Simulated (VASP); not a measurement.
# Si3Cl2 (P2_1/m) in VASP: single point with PBE

Aim: the single point of Si3Cl2 with PBE.

Program: VASP 6.6.1. These are calculated values, not measurements. Logs are shortened: lines on timing, memory, paths and dates and some standing lists are left out, and cuts for length are marked.

## Step 1: The cell of the first run

The structure is monoclinic, space group P2_1/m (No. 11). The conventional cell has a = 8.245 Å, b = 3.740 Å, c = 10.067 Å, α = 90.00°, β = 111.56°, γ = 90.00°. Si (site symmetry m) has 1 Cl at 2.13 Å and 2 Si at 2.51 Å within 2.8 Å. Within 3.1 Å of Si (site symmetry m) lie 5 Si at 2.38 to 2.51 Å. Within 2.7 Å of Si (site symmetry m) lie 1 Cl at 2.07 Å and 3 Si at 2.38 to 2.42 Å. Cl (site symmetry m) has 1 Si at 2.07 Å within 2.7 Å. Cl (site symmetry m) has 1 Si at 2.13 Å within 2.8 Å.

The cell was generated, and may not be a known phase.

## Step 2: Single point, PBE

INCAR

```
SYSTEM = Si3Cl2
  PREC = Accurate
  ENCUT = 500
  EDIFF = 1E-6
  ISMEAR = 0
  SIGMA = 0.1
  LREAL = .False.
  LASPH = .True.
  NELM = 120
  ALGO = Normal
  ISIF = 2
  LWAVE = .False.
  LCHARG = .True.
  GGA = PE
  LELF = .True.
  LVHAR = .True.
  NBANDS = 37
  GGA_COMPAT = .False.
```

KPOINTS

```
Automatic mesh
0
Gamma
  4 8 4
  0 0 0
```

POSCAR

```
Si3Cl2
1.0
    8.2446935886      0.0000000000      0.0276729623
    0.0000000000      3.7397236787      0.0000000000
   -3.7302714071      0.0000000000      9.3502382464
Si Cl
6 4
Direct
    0.9079447938      0.7500000000      0.7841311386
    0.0920552062      0.2500000000      0.2158688614
    0.0688706339      0.7500000000      0.3746653144
    0.9311293661      0.2500000000      0.6253346856
    0.8363641471      0.7500000000      0.4615099637
    0.1636358529      0.2500000000      0.5384900363
    0.5762771048      0.7500000000      0.3272176052
    0.4237228952      0.2500000000      0.6727823948
    0.1664996281      0.7500000000      0.9386691531
    0.8335003719      0.2500000000      0.0613308469
```

Potentials or basis: VASP PAW PBE potentials, release 64 (Si, Cl).

On the command line:

```
> cat potpaw_PBE.64/Si/POTCAR potpaw_PBE.64/Cl/POTCAR > POTCAR
> mpirun -np 1 vasp_std > vasp.out
```

OUTCAR:

```text
SYSTEM = Si3Cl2
   PREC = Accurate
   ENCUT = 500
   EDIFF = 1E-6
   ISMEAR = 0
   LREAL = .False.
   LASPH = .True.
   NELM = 120
   ISIF = 2
   GGA = PE

 ion  position               nearest neighbor table
   1  0.908  0.750  0.784-   9 2.13   4 2.51   4 2.51   5 3.08
   2  0.092  0.250  0.216-  10 2.13   3 2.51   3 2.51   6 3.08
   3  0.069  0.750  0.375-   5 2.38   6 2.42   6 2.42   2 2.51   2 2.51
   4  0.931  0.250  0.625-   6 2.38   5 2.42   5 2.42   1 2.51   1 2.51
   5  0.836  0.750  0.462-   7 2.07   3 2.38   4 2.42   4 2.42   1 3.08   6 3.14   6 3.14
   6  0.164  0.250  0.538-   8 2.07   4 2.38   3 2.42   3 2.42   2 3.08   5 3.14   5 3.14
   7  0.576  0.750  0.327-   5 2.07
   8  0.424  0.250  0.673-   6 2.07
   9  0.166  0.750  0.939-   1 2.13
  10  0.834  0.250  0.061-   2 2.13

  LATTYP: Found a simple monoclinic cell.
 ALAT       =     8.2447400300
 B/A-ratio  =     0.4535890356
 C/A-ratio  =     1.2210051963
 COS(beta)  =    -0.3674296720

  Lattice vectors:

 A1 = (   8.2446935886,   0.0000000000,   0.0276729623)
 A2 = (   0.0000000000,   3.7397236787,   0.0000000000)
 A3 = (  -3.7302714071,   0.0000000000,   9.3502382464)

Analysis of symmetry for initial positions (statically):
=====================================================================
 Subroutine PRICEL returns:
 Original cell was already a primitive cell.

 Routine SETGRP: Setting up the symmetry group for a
 simple monoclinic supercell.

 Subroutine GETGRP returns: Found  4 space group operations
 (whereof  2 operations were pure point group operations)
 out of a pool of  4 trial point group operations.

The static configuration has the point symmetry S_2 .
 The point group associated with its full space group is C_2h.

Analysis of symmetry for dynamics (positions and initial velocities):
=====================================================================
 Subroutine PRICEL returns:
 Original cell was already a primitive cell.

 Routine SETGRP: Setting up the symmetry group for a
 simple monoclinic supercell.

 Subroutine GETGRP returns: Found  4 space group operations
 (whereof  2 operations were pure point group operations)
 out of a pool of  4 trial point group operations.

The dynamic configuration has the point symmetry S_2 .
 The point group associated with its full space group is C_2h.

 Subroutine INISYM returns: Found  4 space group operations
 (whereof  2 operations are pure point group operations),
 and found     1 'primitive' translations

----------------------------------------------------------------------------------------

                                     Primitive cell

  volume of cell :     288.6808

  direct lattice vectors                    reciprocal lattice vectors
     8.244693589  0.000000000  0.027672962     0.121127938  0.000000000  0.048323911
     0.000000000  3.739723679  0.000000000     0.000000000  0.267399435  0.000000000
    -3.730271407  0.000000000  9.350238246    -0.000358490  0.000000000  0.106806127

  length of vectors
     8.244740030  3.739723679 10.066870419     0.130411571  0.267399435  0.106806729

  position of ions in fractional coordinates (direct lattice)
     0.907944794  0.750000000  0.784131139
     0.092055206  0.250000000  0.215868861
     0.068870634  0.750000000  0.374665314
     0.931129366  0.250000000  0.625334686
     0.836364147  0.750000000  0.461509964
     0.163635853  0.250000000  0.538490036
     0.576277105  0.750000000  0.327217605
     0.423722895  0.250000000  0.672782395
     0.166499628  0.750000000  0.938669153
     0.833500372  0.250000000  0.061330847

  ion indices of the primitive-cell ions
   primitive index   ion index
                 1           1
                 2           2
                 3           3
                 4           4
                 5           5
                 6           6
                 7           7
                 8           8
                 9           9
                10          10

----------------------------------------------------------------------------------------

 KPOINTS: Automatic mesh

Automatic generation of k-mesh.
 Grid dimensions read from file:
 generate k-points for:    4    8    4

 Generating k-lattice:

  Cartesian coordinates                     Fractional coordinates (reciprocal lattice)
     0.030281985  0.000000000  0.012080978     0.250000000  0.000000000  0.000000000
     0.000000000  0.033424929  0.000000000     0.000000000  0.125000000  0.000000000
    -0.000089623  0.000000000  0.026701532     0.000000000  0.000000000  0.250000000

  Length of vectors
     0.032602893  0.033424929  0.026701682

  Shift w.r.t. Gamma in fractional coordinates (k-lattice)
     0.000000000  0.000000000  0.000000000

 Subroutine IBZKPT returns following result:
 ===========================================

 Found     50 irreducible k-points:

 Following reciprocal coordinates:
            Coordinates               Weight
  0.000000  0.000000  0.000000      1.000000
  0.250000  0.000000  0.000000      2.000000
  0.500000  0.000000  0.000000      1.000000
  0.000000  0.125000  0.000000      2.000000
  0.250000  0.125000  0.000000      4.000000
  0.500000  0.125000  0.000000      2.000000
[... 16 lines left out ...]
 -0.250000  0.125000  0.250000      4.000000
  0.000000  0.250000  0.250000      4.000000
 [... further k-points ...]
   k-points           NKPTS =     50   k-points in BZ     NKDIM =     50   number of bands    NBANDS=     37
   number of dos      NEDOS =    301   number of ions     NIONS =     10
   total plane-waves  NPLWV = 134400
   dimension x,y,z NGX =    60 NGY =   28 NGZ =   80
   dimension x,y,z NGXF=   120 NGYF=   56 NGZF=  160
   ions per type =               6   4
   NGX,Y,Z   is equivalent  to a cutoff of  12.10, 12.45, 13.21 a.u.
   NGXF,Y,Z  is equivalent  to a cutoff of  24.20, 24.89, 26.42 a.u.
 SYSTEM =  Si3Cl2
   PREC   = accura    normal or accurate (medium, high low for compatibility)
   ISTART =      0    job   : 0-new  1-cont  2-samecut
   ICHARG =      2    charge: 1-file 2-atom 10-const
   ISPIN  =      1    spin polarized calculation?
   LNONCOLLINEAR =      F non collinear calculations
   LSORBIT =      F    spin-orbit coupling
   LASPH  =      T    aspherical Exc in radial PAW
   ENCUT  =  500.0 eV  36.75 Ry    6.06 a.u.  15.03  6.82 18.35*2*pi/ulx,y,z
   NELM   =    120;   NELMIN=  2; NELMDL= -5     # of ELM steps
   EDIFF  = 0.1E-05   stopping-criterion for ELM
   LREAL  =      F    real-space projection
[... 7 lines left out ...]
   TEBEG  =    0.0;   TEEND  =   0.0 temperature during run
   PSTRESS=    0.0 pullay stress
   NELECT =      52.0000    total number of electrons
   NUPDOWN=      -1.0000    fix difference up-down
   EMIN   =  10.00;   EMAX   =-10.00  energy-range for DOS
   EFERMI =   0.00;   METHOD = LEGACY
   ISMEAR =     0;   SIGMA  =   0.10  broadening in eV -4-tet -1-fermi 0-gaus
   EFERMI_NEDOS =   21; number of points for ismear=-14 and -15
   IALGO  =     38    algorithm
   IMIX   =      4    mixing-type and parameters
     AMIX     =   0.40;   BMIX     =  1.00
     AMIX_MAG =   1.60;   BMIX_MAG =  1.00
  volume/ion in A,a.u.               =      28.87       194.81
  Fermi-wavevector in a.u.,A,eV,Ry     =   0.924563  1.747171 11.630496  0.854817
  Thomas-Fermi vector in A             =   2.050323
   LORBIT       =      0    0 simple, 1 ext, 2 COOP (PROOUT), +10 PAW based schemes
   GGA     = PE    functional components
   LHFCALC =     F    Hartree Fock is set to
   AEXX    =    0.0000 exact exchange contribution
   IVDW    =     0    specifies the selected vdW correction
   LEPSILON=     F    determine dielectric tensor
   LRPA    =     F    only Hartree local field effects (RPA)
 non-spin polarized calculation
 Gauss-broadening in eV      SIGMA  =   0.10
  energy-cutoff  :      500.00
  volume of cell :      288.68
 maximum number of plane-waves:      7362
   NGX = 31   NGY = 13   NGZ = 37

 number of electron      52.0000001 magnetization

 Free energy of the ion-electron system (eV)
  ---------------------------------------------------
  ext. energy  EPLUGINS =         0.00000000
  ---------------------------------------------------
  free energy    TOTEN  =       -42.13035743 eV

  energy without entropy =      -42.12586862  energy(sigma->0) =      -42.12811303

 E-fermi :   2.2057     XC(G=0):  -7.5673

 val. band max:        2.1405895962   @ k =   0.0000   0.3750   0.5000
 cond. band min:       2.2289059398   @ k =   0.2500   0.0000   0.5000
 fundamental gap:      0.0883163436
 Fermi energy:         2.2057439563

 k-point     1 :       0.0000    0.0000    0.0000
  band No.  band energies     occupation
      1     -14.2052      2.00000
      2     -14.1564      2.00000
      3     -13.9630      2.00000
      4     -13.8018      2.00000
      5      -9.5682      2.00000
      6      -7.9426      2.00000
[... 29 lines left out ...]
     36       6.9456      0.00000
     37       6.9925      0.00000

 k-point     2 :       0.2500    0.0000    0.0000
  band No.  band energies     occupation
      1     -14.1967      2.00000
      2     -14.1625      2.00000
      3     -13.9654      2.00000
      4     -13.8021      2.00000
      5      -9.5787      2.00000
      6      -7.9201      2.00000
[... 29 lines left out ...]
     36       6.8942      0.00000
     37       7.0418      0.00000

 k-point     3 :       0.5000    0.0000    0.0000
  band No.  band energies     occupation
      1     -14.1787      2.00000
      2     -14.1779      2.00000
      3     -13.9679      2.00000
      4     -13.8023      2.00000
      5      -9.5888      2.00000
      6      -7.8984      2.00000
[... 29 lines left out ...]
     36       6.8913      0.00000
     37       7.0982      0.00000
[... 761 lines left out ...]
 k-point    23 :      -0.2500    0.1250    0.2500
  band No.  band energies     occupation
      1     -14.1746      2.00000
      2     -14.1437      2.00000
      3     -13.9387      2.00000
      4     -13.7857      2.00000
      5      -9.4428      2.00000
      6      -7.7457      2.00000
[... 29 lines left out ...]
     36       6.8022      0.00000
     37       7.2412      0.00000

 k-point    24 :       0.0000    0.2500    0.2500
  band No.  band energies     occupation
      1     -14.1239      2.00000
      2     -14.0930      2.00000
      3     -13.8699      2.00000
      4     -13.7513      2.00000
      5      -8.9963      2.00000
      6      -7.3333      2.00000
[... 29 lines left out ...]
     36       7.0789      0.00000
     37       7.2391      0.00000

 [... further k-points ...]
[... 5 lines left out ...]
  --------------------------------------------------------------------------------------
  -------------------------------------------------------------------------------------
  Total       -0.2732153     -0.1150396     -0.2372401      0.0000000      0.0000000     -0.1397769
  in kB       -1.5163442     -0.6384693     -1.3166819      0.0000000      0.0000000     -0.7757612
  external PRESSURE =      -1.1571651 kB  Pullay stress =       0.0000000 kB

 VOLUME and BASIS-vectors are now :
 -----------------------------------------------------------------------------
  energy-cutoff  :      500.00
  volume of cell :      288.68
      direct lattice vectors                 reciprocal lattice vectors
     8.244693589  0.000000000  0.027672962     0.121127938  0.000000000  0.048323911
     0.000000000  3.739723679  0.000000000     0.000000000  0.267399435  0.000000000
    -3.730271407  0.000000000  9.350238246    -0.000358490  0.000000000  0.106806127

 POSITION                                       TOTAL-FORCE (eV/Angst)
 -----------------------------------------------------------------------------------
      4.56070      2.80479      7.35694         0.028648     -0.000000      0.019055
     -0.04628      0.93493      2.02097        -0.028648     -0.000000     -0.019055
     -0.82979      2.80479      3.50512        -0.006206      0.000000     -0.000094
      5.34421      0.93493      5.87280         0.006206     -0.000000      0.000094
      5.17401      2.80479      4.33837        -0.037142     -0.000000     -0.028933
     -0.65959      0.93493      5.03954         0.037142     -0.000000      0.028933
      3.53062      2.80479      3.07551         0.036229     -0.000000      0.028125
      0.98380      0.93493      6.30240        -0.036229     -0.000000     -0.028125
     -2.12875      2.80479      8.78139        -0.025470     -0.000000     -0.025300
      6.64317      0.93493      0.59652         0.025470     -0.000000      0.025300
 -----------------------------------------------------------------------------------
    total drift:                               -0.000000      0.000000      0.000000

  FREE ENERGIE OF THE ION-ELECTRON SYSTEM (eV)
  ---------------------------------------------------
  free  energy   TOTEN  =       -42.1303574343 eV

  energy  without entropy=      -42.1258686174  energy(sigma->0) =      -42.12811303
```

It took 6.3 min on 1 thread of Oxide Virtual Turin-like, shared host; peak memory 0.54 GiB.

Results:

| Quantity | Value |
| --- | --- |
| Free energy | -42.1304 eV |
| Pressure | -0.1 GPa |
| Largest force | 0.047 eV/Å |
| Band gap on the k mesh | zero (bands 26 and 27 overlap by 0.10 eV) |

Forces in eV/Å, atoms in the order of the input:
```
Si   0.029  0.000  0.019
Si  -0.029  0.000 -0.019
Si  -0.006  0.000  0.000
Si   0.006  0.000  0.000
Si  -0.037  0.000 -0.029
Si   0.037  0.000  0.029
Cl   0.036  0.000  0.028
Cl  -0.036  0.000 -0.028
Cl  -0.025  0.000 -0.025
Cl   0.025  0.000  0.025
```

Stress tensor (GPa, compression positive):
```
-0.15  0.00 -0.08
 0.00 -0.06  0.00
-0.08  0.00 -0.13
```

The gap in the log of VASP goes by the Fermi energy; the results here count the filled bands.